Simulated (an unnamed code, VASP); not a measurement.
One calculation of AlGa2As3, two programs

INCAR

```
ALGO = Normal
EDIFF = 1E-6
ENCUT = 520
GGA = PE
GGA_COMPAT = F
ISIF = 2
ISMEAR = -1
KPAR = 4
LASPH = T
LCHARG = F
LORBIT = 11
LORBMOM = T
LREAL = F
LSORBIT = T
LWAVE = F
MAGMOM = 0 0 0 0 0 0 0 0 0 0 0 0 0 0 0 0 0 0
NBANDS = 60
NELM = 150
PREC = Accurate
SIGMA = 0.02
```

The input KPOINTS:

```
k-points
0
Gamma
  8 8 8
```

Contents of POSCAR:

```
AlGa2As3
1.0
   -2.0055488369      6.0162553552      2.8348041631
    2.0055488369     -6.0162553552      2.8348041631
    2.0055488369      6.0162553552     -2.8348041631
Al As Ga
1 3 2
Direct
   -0.0007339419     -0.0007339419      0.0000000000
    0.7501398560      0.2501398560      0.5000000000
    0.4166020127      0.2500147254      0.1665872873
    0.0834274381      0.2500147254      0.8334127127
    0.6671413519      0.0002823176      0.6668590344
    0.3334232832      0.0002823176      0.3331409656
```

Input for the unnamed code:

```yaml
crystal:
  lattice:
    - [-2.0055488369, 6.0162553552, 2.8348041631]
    - [2.0055488369, -6.0162553552, 2.8348041631]
    - [2.0055488369, 6.0162553552, -2.8348041631]
  atoms:
    - { symbol: Al, position: [-0.0007339419, -0.0007339419, 0.0] }
    - { symbol: As, position: [0.750139856, 0.250139856, 0.5] }
    - { symbol: Ga, position: [0.6671413519, 0.0002823176, 0.6668590344] }
    - { symbol: As, position: [0.4166020127, 0.2500147254, 0.1665872873] }
    - { symbol: Ga, position: [0.3334232832, 0.0002823176, 0.3331409656] }
    - { symbol: As, position: [0.0834274381, 0.2500147254, 0.8334127127] }
kpoints:
  mp_grid: { grid: [8, 8, 8] }
  band_path:
    path:
      - [0.0, 0.0, 0.0]
      - [0.5, -0.5, 0.5]
      - [0.2777813899, -0.2777813899, 0.7222186101]
      - [-0.2777813899, 0.2777813899, 0.2777813899]
      - [0.3055051921, 0.3055051921, -0.3055051921]
      - [0.6944948079, -0.3055051921, 0.3055051921]
      - [0.0, 0.5, 0.0]
      - [0.25, 0.25, 0.25]
      - [0.5, 0.0, 0.0]
    npoints: 1
hamiltonian:
  xc: pbe
scf:
  occupations: { method: fermi_dirac, width: 0.02 }
  n_extra_bands: 10
magnetization:
  noncollinear: true
  spin_orbit: true
output:
  forces: true
  stress: true
  eigenvalues: true
  write_density: true
  write_potential: true
  elf: true
  volumetric_format: npy
```

Alike in both runs: task single point; functional PBE; k mesh 8 × 8 × 8; occupations fermi-dirac, width 0.02 eV; non-collinear spin, spin-orbit coupling.

```csv
,VASP,unnamed code
version,VASP 6.6.1,unnamed code
potentials or method,"VASP PAW PBE potentials, release 64 (Al, As, Ga_d)","plane waves, PAW"
plane-wave cutoff (eV),520,420
valence electrons in the cell,44,74
```

The unnamed code gave:

```
pressure (GPa)                     : 2.5
rms of the force components (eV/Å) : 0.023
```

Problem. Which values does VASP return?

Solution. Pressure (GPa): 2.7; rms of the force components (eV/Å): 0.024.

With one functional, cell and mesh, what is left measures potentials, basis and numerics. VASP's potentials hold 44 valence electrons a cell and the unnamed code's 74, so a difference there can come from the potentials and not from the codes.

How long it took:

|  | unnamed code | VASP |
| --- | --- | --- |
| wall time | 127 s | not given |
| run on | 4 threads | 4 cores (one MPI rank each) |
| processor | Arm Neoverse V2 | Intel Xeon 6975P-C (Granite Rapids) |
| launch command | `dft run input.yaml --threads 4 --pin off --max-ram 6451MiB --backend cpu --events-out ev --progress --plain --runs-dir out` | `mpirun -np 4 vasp_ncl > vasp.out` |

Each time is that of a single run on a host shared with other jobs, which can slow it. A run may also have computed things that aren't shown. The unnamed code was a development build.
